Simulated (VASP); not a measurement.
Here is a VASP 6.6.1 calculation.

Contents of POSCAR:

```
Si3Ge
1.0
    1.9426527493      1.1215910878      6.3409676182
   -1.9426527493      1.1215910878      6.3409676182
    0.0000000000     -2.2431821755      6.3409676182
Si Ge
3 1
Direct
    1.0013363435      0.0013363435      0.0013363435
    0.4987055951      0.4987055951      0.4987055951
    0.3750071689      0.3750071689      0.3750071689
    0.8749508926      0.8749508926      0.8749508926
```

Contents of INCAR.step1:

```
SYSTEM = Si3Ge
ALGO     = Normal         ! electronic algorithm
EDIFF    = 1E-8           ! SCF threshold, eV
ENCUT    = 500            ! plane-wave cutoff, eV
GGA      = PE             ! functional
ISMEAR   = 0              ! smearing method
LASPH    = .TRUE.         ! aspherical terms in the spheres
LCHARG   = .FALSE.        ! write CHGCAR
LREAL    = .FALSE.        ! projectors in reciprocal space
LWAVE    = .TRUE.         ! write WAVECAR
NELM     = 100            ! most SCF steps
PREC     = Accurate       ! precision mode
SIGMA    = 0.01           ! smearing width, eV
```

File INCAR.step2:

```
SYSTEM = Si3Ge
ALGO     = Exact          ! electronic algorithm
EDIFF    = 1E-8           ! SCF threshold, eV
ENCUT    = 500            ! plane-wave cutoff, eV
GGA      = PE             ! functional
ISMEAR   = 0              ! smearing method
ISTART   = 1            
LASPH    = .TRUE.         ! aspherical terms in the spheres
LCHARG   = .FALSE.        ! write CHGCAR
LOPTICS  = .TRUE.         ! frequency-dependent dielectric function
LREAL    = .FALSE.        ! projectors in reciprocal space
LWAVE    = .TRUE.         ! write WAVECAR
NBANDS   = 147            ! bands
NELM     = 1              ! most SCF steps
PREC     = Accurate       ! precision mode
SIGMA    = 0.01           ! smearing width, eV
```

The input INCAR.step3:

```
SYSTEM = Si3Ge
ALGO     = EVGW0          ! electronic algorithm
EDIFF    = 1E-8           ! SCF threshold, eV
ENCUT    = 500            ! plane-wave cutoff, eV
ENCUTGW  = 80.0           ! cutoff of the response function
GGA      = PE             ! functional
ISMEAR   = 0              ! smearing method
ISTART   = 1            
LASPH    = .TRUE.         ! aspherical terms in the spheres
LCHARG   = .FALSE.        ! write CHGCAR
LREAL    = .FALSE.        ! projectors in reciprocal space
LWAVE    = .FALSE.        ! write WAVECAR
NBANDS   = 147            ! bands
NBANDSGW = 21           
NELMGW   = 1            
NOMEGA   = 96             ! frequency points
OMEGAMAX = 20           
PREC     = Accurate       ! precision mode
PRECFOCK = Fast         
SIGMA    = 0.01           ! smearing width, eV
```

The input KPOINTS:

```
k-points
0
G
  6 6 6
  0 0 0
```

Potentials or basis: VASP PAW PBE potentials, release 64 (Si_GW, Ge_d_GW).

Command:

```sh
$ cat potpaw_PBE.64/Si_GW/POTCAR potpaw_PBE.64/Ge_d_GW/POTCAR > POTCAR
$ cp INCAR.step1 INCAR
$ mpirun -np 1 vasp_std > vasp.out
$ cp INCAR.step2 INCAR
$ mpirun -np 1 vasp_std > vasp.out
$ cp INCAR.step3 INCAR
$ mpirun -np 1 vasp_std > vasp.out
```

Task: Estimate the quasiparticle gap.

Result: 0.98 eV.

Task: What does it give for the least direct quasiparticle gap?

Result: 1.71 eV.

Task: Estimate the band gap of the starting levels on the mesh.

Result: 0.59 eV.

Task: Predict the least direct gap of the starting levels on the mesh.

Result: 1.13 eV.

Caveat: bands, screening cutoff and mesh are small and nothing is extrapolated, so the quasiparticle values aren't converged.

Timing: the VASP run behind this (4 atoms in its input) took 3.8 h (wall time) on one MPI rank of Intel Xeon Platinum 8559C (Emerald Rapids). The host was shared with other jobs.
